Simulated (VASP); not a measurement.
# Nb (I4/mmm) in VASP: notebook

Nb is run at these levels: PBE; tasks: single point.

Program: VASP 6.6.1. These are calculated values, not measurements. Logs are shortened: lines on timing, memory, paths and dates and some standing lists are left out, and cuts for length are marked.

## (1) The cell of the first run

Symmetry: I4/mmm, No. 139, tetragonal system. The conventional cell has a = 3.295 Å, b = 3.295 Å, c = 3.328 Å, α = 90.00°, β = 90.00°, γ = 90.00°. Nb (site symmetry 4/mmm) has 14 Nb at 2.86 to 3.33 Å within 3.8 Å.

## (2) Single point, PBE

Contents of INCAR:

```
SYSTEM = Nb
PREC = Accurate
ENCUT = 500
EDIFF = 1E-6
ISMEAR = -1
SIGMA = 0.05
LREAL = .False.
LASPH = .True.
NELM = 120
ALGO = Normal
ISIF = 2
LWAVE = .False.
LCHARG = .False.
GGA = PE
NBANDS = 12
GGA_COMPAT = .False.
```

Contents of KPOINTS:

```
regular mesh
0
Gamma
  9 9 9
  0 0 0
```

Contents of POSCAR:

```
Nb
1.0
   -1.6473105000      1.6473105000      1.6639500000
    1.6473105000     -1.6473105000      1.6639500000
    1.6473105000      1.6473105000     -1.6639500000
Nb
1
Direct
    0.0000000000      0.0000000000      0.0000000000
```

Potentials or basis: VASP PAW PBE potentials, release 64 (Nb_sv).

On the command line:

```sh
cat potpaw_PBE.64/Nb_sv/POTCAR > POTCAR
mpirun -np 1 vasp_std > vasp.out
```

OUTCAR:

```text
SYSTEM = Nb
   PREC = Accurate
   ENCUT = 500
   EDIFF = 1E-6
   ISMEAR = -1
   LREAL = .False.
   LASPH = .True.
   NELM = 120
   ISIF = 2
   GGA = PE

 ion  position               nearest neighbor table
   1  0.000  0.000  0.000-

  LATTYP: Found a body centered tetragonal cell.
 ALAT       =     3.2946210000
 C/A-ratio  =     1.0101010101

  Lattice vectors:

 A1 = (  -1.6473105000,   1.6473105000,   1.6639500000)
 A2 = (   1.6473105000,  -1.6473105000,   1.6639500000)
 A3 = (   1.6473105000,   1.6473105000,  -1.6639500000)

Analysis of symmetry for initial positions (statically):
=====================================================================
 Subroutine PRICEL returns:
 Original cell was already a primitive cell.

 Routine SETGRP: Setting up the symmetry group for a
 body centered tetragonal supercell.

 Subroutine GETGRP returns: Found 16 space group operations
 (whereof 16 operations were pure point group operations)
 out of a pool of 16 trial point group operations.

The static configuration has the point symmetry D_4h.

Analysis of symmetry for dynamics (positions and initial velocities):
=====================================================================
 Subroutine PRICEL returns:
 Original cell was already a primitive cell.

 Routine SETGRP: Setting up the symmetry group for a
 body centered tetragonal supercell.

 Subroutine GETGRP returns: Found 16 space group operations
 (whereof 16 operations were pure point group operations)
 out of a pool of 16 trial point group operations.

The dynamic configuration has the point symmetry D_4h.

 Subroutine INISYM returns: Found 16 space group operations
 (whereof 16 operations are pure point group operations),
 and found     1 'primitive' translations

----------------------------------------------------------------------------------------

                                     Primitive cell

  volume of cell :      18.0614

  direct lattice vectors                    reciprocal lattice vectors
    -1.647310500  1.647310500  1.663950000     0.000000000  0.303525049  0.300489798
     1.647310500 -1.647310500  1.663950000     0.303525049  0.000000000  0.300489798
     1.647310500  1.647310500 -1.663950000     0.303525049  0.303525049  0.000000000

  length of vectors
     2.862864539  2.862864539  2.862864539     0.427108387  0.427108387  0.429249241

  position of ions in fractional coordinates (direct lattice)
     0.000000000  0.000000000  0.000000000

  ion indices of the primitive-cell ions
   primitive index   ion index
                 1           1

----------------------------------------------------------------------------------------

 KPOINTS: regular mesh

Automatic generation of k-mesh.
 Grid dimensions read from file:
 generate k-points for:    9    9    9

 Generating k-lattice:

  Cartesian coordinates                     Fractional coordinates (reciprocal lattice)
     0.000000000  0.033725005  0.033387755     0.111111111  0.000000000 -0.000000000
     0.033725005  0.000000000  0.033387755     0.000000000  0.111111111 -0.000000000
     0.033725005  0.033725005  0.000000000     0.000000000  0.000000000  0.111111111

  Length of vectors
     0.047456487  0.047456487  0.047694360

  Shift w.r.t. Gamma in fractional coordinates (k-lattice)
     0.000000000  0.000000000  0.000000000

 Subroutine IBZKPT returns following result:
 ===========================================

 Found     75 irreducible k-points:

 Following reciprocal coordinates:
            Coordinates               Weight
  0.000000  0.000000  0.000000      1.000000
  0.111111 -0.000000  0.000000      8.000000
  0.222222 -0.000000  0.000000      8.000000
  0.333333 -0.000000  0.000000      8.000000
  0.444444 -0.000000  0.000000      8.000000
  0.111111  0.111111  0.000000      8.000000
[... 16 lines left out ...]
 -0.333333  0.333333  0.000000      4.000000
  0.444444  0.444444  0.000000      8.000000
 [... further k-points ...]
   k-points           NKPTS =     75   k-points in BZ     NKDIM =     75   number of bands    NBANDS=     12
   number of dos      NEDOS =    301   number of ions     NIONS =      1
   total plane-waves  NPLWV =  13824
   dimension x,y,z NGX =    24 NGY =   24 NGZ =   24
   dimension x,y,z NGXF=    48 NGYF=   48 NGZF=   48
   ions per type =               1
   NGX,Y,Z   is equivalent  to a cutoff of  13.94, 13.94, 13.94 a.u.
   NGXF,Y,Z  is equivalent  to a cutoff of  27.87, 27.87, 27.87 a.u.
 SYSTEM =  Nb
   PREC   = accura    normal or accurate (medium, high low for compatibility)
   ISTART =      0    job   : 0-new  1-cont  2-samecut
   ICHARG =      2    charge: 1-file 2-atom 10-const
   ISPIN  =      1    spin polarized calculation?
   LNONCOLLINEAR =      F non collinear calculations
   LSORBIT =      F    spin-orbit coupling
   LASPH  =      T    aspherical Exc in radial PAW
   ENCUT  =  500.0 eV  36.75 Ry    6.06 a.u.   5.22  5.22  5.22*2*pi/ulx,y,z
   NELM   =    120;   NELMIN=  2; NELMDL= -5     # of ELM steps
   EDIFF  = 0.1E-05   stopping-criterion for ELM
   LREAL  =      F    real-space projection
   EDIFFG = 0.1E-04   stopping-criterion for IOM
   NSW    =      0    number of steps for IOM
   IBRION =     -1    ionic relax: 0-MD 1-quasi-New 2-CG
   NFREE  =      0    steps in history (QN), initial steepest desc. (CG)
   ISIF   =      2    stress and relaxation
   ISYM   =      2    0-nonsym 1-usesym 2-fastsym
   POTIM  = 0.5000    time-step for ionic-motion
   TEBEG  =    0.0;   TEEND  =   0.0 temperature during run
   PSTRESS=    0.0 pullay stress
   NELECT =      13.0000    total number of electrons
   NUPDOWN=      -1.0000    fix difference up-down
   EMIN   =  10.00;   EMAX   =-10.00  energy-range for DOS
   EFERMI =   0.00;   METHOD = LEGACY
   ISMEAR =    -1;   SIGMA  =   0.05  broadening in eV -4-tet -1-fermi 0-gaus
   EFERMI_NEDOS =   21; number of points for ismear=-14 and -15
   IALGO  =     38    algorithm
   IMIX   =      4    mixing-type and parameters
     AMIX     =   0.40;   BMIX     =  1.00
     AMIX_MAG =   1.60;   BMIX_MAG =  1.00
  volume/ion in A,a.u.               =      18.06       121.88
  Fermi-wavevector in a.u.,A,eV,Ry     =   1.467142  2.772497 29.286626  2.152506
  Thomas-Fermi vector in A             =   2.582795
   LORBIT       =      0    0 simple, 1 ext, 2 COOP (PROOUT), +10 PAW based schemes
   GGA     = PE    functional components
   LHFCALC =     F    Hartree Fock is set to
   AEXX    =    0.0000 exact exchange contribution
   IVDW    =     0    specifies the selected vdW correction
   LEPSILON=     F    determine dielectric tensor
   LRPA    =     F    only Hartree local field effects (RPA)
 non-spin polarized calculation
  energy-cutoff  :      500.00
  volume of cell :       18.06
 maximum number of plane-waves:       470
 NGX is ok and might be reduce to    24

 number of electron      13.0000000 magnetization

 Free energy of the ion-electron system (eV)
  ---------------------------------------------------
  ext. energy  EPLUGINS =         0.00000000
  ---------------------------------------------------
  free energy    TOTEN  =       -10.23088710 eV

  energy without entropy =      -10.21901349  energy(sigma->0) =      -10.22495029

 E-fermi :  11.1482     XC(G=0): -12.4850

 val. band max:       11.1217859815   @ k =  -0.2222   0.3333   0.1111
 cond. band min:      11.1544394926   @ k =   0.4444   0.3333   0.0000
 fundamental gap:      0.0326535111
 Fermi energy:        11.1481921502

 k-point     1 :       0.0000    0.0000    0.0000
  band No.  band energies     occupation
      1     -43.2231      2.00000
      2     -18.5280      2.00000
      3     -18.5265      2.00000
      4     -18.5265      2.00000
      5       5.2023      2.00000
      6      11.4759      0.00284
      7      11.4759      0.00284
      8      11.5873      0.00031
      9      14.3370      0.00000
     10      14.4862      0.00000
     11      25.2374      0.00000
     12      25.4143      0.00000

 k-point     2 :       0.1111   -0.0000    0.0000
  band No.  band energies     occupation
      1     -43.1954      2.00000
      2     -18.6960      2.00000
      3     -18.5774      2.00000
      4     -18.5283      2.00000
      5       5.6948      2.00000
      6      11.2353      0.29820
      7      11.3869      0.01676
      8      12.0149      0.00000
      9      13.9805      0.00000
     10      14.4556      0.00000
     11      25.6851      0.00000
     12      26.2716      0.00000

 k-point     3 :       0.2222   -0.0000    0.0000
  band No.  band energies     occupation
      1     -43.1244      2.00000
      2     -19.1086      2.00000
      3     -18.7042      2.00000
      4     -18.5309      2.00000
      5       6.8591      2.00000
      6      10.5835      1.99998
      7      11.0531      1.74018
      8      13.3777      0.00000
      9      13.7894      0.00000
     10      14.5301      0.00000
     11      25.7362      0.00000
     12      27.2797      0.00000
[... 286 lines left out ...]
 k-point    23 :      -0.3333    0.3333    0.0000
  band No.  band energies     occupation
      1     -43.0408      2.00000
      2     -19.5524      2.00000
      3     -18.8547      2.00000
      4     -18.5413      2.00000
      5       7.5792      2.00000
      6       9.8429      2.00000
      7      11.5779      0.00037
      8      14.3109      0.00000
      9      14.7844      0.00000
     10      15.3398      0.00000
     11      24.2818      0.00000
     12      25.5599      0.00000

 k-point    24 :       0.4444    0.4444    0.0000
  band No.  band energies     occupation
      1     -42.9719      2.00000
      2     -19.8184      2.00000
      3     -19.0118      2.00000
      4     -18.6045      2.00000
      5       7.7665      2.00000
      6       9.5201      2.00000
      7      12.5363      0.00000
      8      14.3803      0.00000
      9      15.5398      0.00000
     10      18.1999      0.00000
     11      22.7443      0.00000
     12      23.4353      0.00000

 [... further k-points ...]

------------------------ aborting loop because EDIFF is reached ----------------------------------------

  FORCE on cell =-STRESS in cart. coord.  units (eV):
  Direction    XX          YY          ZZ          XY          YZ          ZX
  --------------------------------------------------------------------------------------
  -------------------------------------------------------------------------------------
  Total        0.0605974      0.0605974     -0.1076570      0.0000000     -0.0000000      0.0000000
  in kB        5.3754354      5.3754354     -9.5499611      0.0000000     -0.0000000      0.0000000
  external PRESSURE =       0.4003033 kB  Pullay stress =       0.0000000 kB

 VOLUME and BASIS-vectors are now :
 -----------------------------------------------------------------------------
  energy-cutoff  :      500.00
  volume of cell :       18.06
      direct lattice vectors                 reciprocal lattice vectors
    -1.647310500  1.647310500  1.663950000     0.000000000  0.303525049  0.300489798
     1.647310500 -1.647310500  1.663950000     0.303525049  0.000000000  0.300489798
     1.647310500  1.647310500 -1.663950000     0.303525049  0.303525049  0.000000000

 POSITION                                       TOTAL-FORCE (eV/Angst)
 -----------------------------------------------------------------------------------
      0.00000      0.00000      0.00000        -0.000000      0.000000     -0.000000
 -----------------------------------------------------------------------------------
    total drift:                                0.000000      0.000000      0.000000

  FREE ENERGIE OF THE ION-ELECTRON SYSTEM (eV)
  ---------------------------------------------------
  free  energy   TOTEN  =       -10.2308870960 eV

  energy  without entropy=      -10.2190134882  energy(sigma->0) =      -10.22495029
```

Wall time 16 s (1 thread of Intel Xeon 8259CL, shared host); peak memory 0.15 GiB.

Results:

```yaml
Free_energy: -10.2309 eV
Pressure: 0.0 GPa
Band_gap_on_the_k_mesh: zero (an odd number of electrons rules out a gap without spin polarisation)
```

## (3) Single point, PBE

This run uses another cell than the first one, of 18.80 Å³/atom.

Contents of INCAR:

```
PREC = Accurate ; ENCUT = 500
EDIFF = 1E-6 ; ISMEAR = -1
SIGMA = 0.05 ; LREAL = False
LASPH = True ; NELM = 120
ALGO = Normal ; ISIF = 2
LWAVE = False ; LCHARG = False
GGA = PE ; NBANDS = 12
GGA_COMPAT = False
```

Contents of KPOINTS:

```
Automatic mesh
0
Gamma
  9 9 9
```

Contents of POSCAR:

```
Nb
1.0
   -1.6805895000      1.6805895000      1.6639500000
    1.6805895000     -1.6805895000      1.6639500000
    1.6805895000      1.6805895000     -1.6639500000
Nb
1
Direct
    0.0000000000      0.0000000000      0.0000000000
```

Potentials or basis: VASP PAW PBE potentials, release 64 (Nb_sv).

On the command line:

```sh
cat potpaw_PBE.64/Nb_sv/POTCAR > POTCAR
mpirun -np 1 vasp_std > vasp.out
```

It took 13 s on 1 thread of Intel Xeon 8259CL, shared host; peak memory 0.14 GiB.

Results (log left out):

```
Free energy            : -10.2168 eV
Pressure               : -6.3 GPa
Band gap on the k mesh : zero (an odd number of electrons rules out a gap without spin polarisation)
```

Stress tensor (GPa, compression positive):
```
-6.77  0.00  0.00
 0.00 -6.77  0.00
 0.00  0.00 -5.40
```

Levels at points of the mesh, in eV from the Fermi level:
```csv
k point,band 3,band 4,band 5,band 6,band 7,band 8,band 9,band 10
"(0.00, 0.00, 0.00)",-29.81,-29.81,-5.87,0.30,0.41,0.41,3.07,3.21
```

Caveat: the cell stands under tension.

The gap in the log of VASP goes by the Fermi energy; the results here count the filled bands.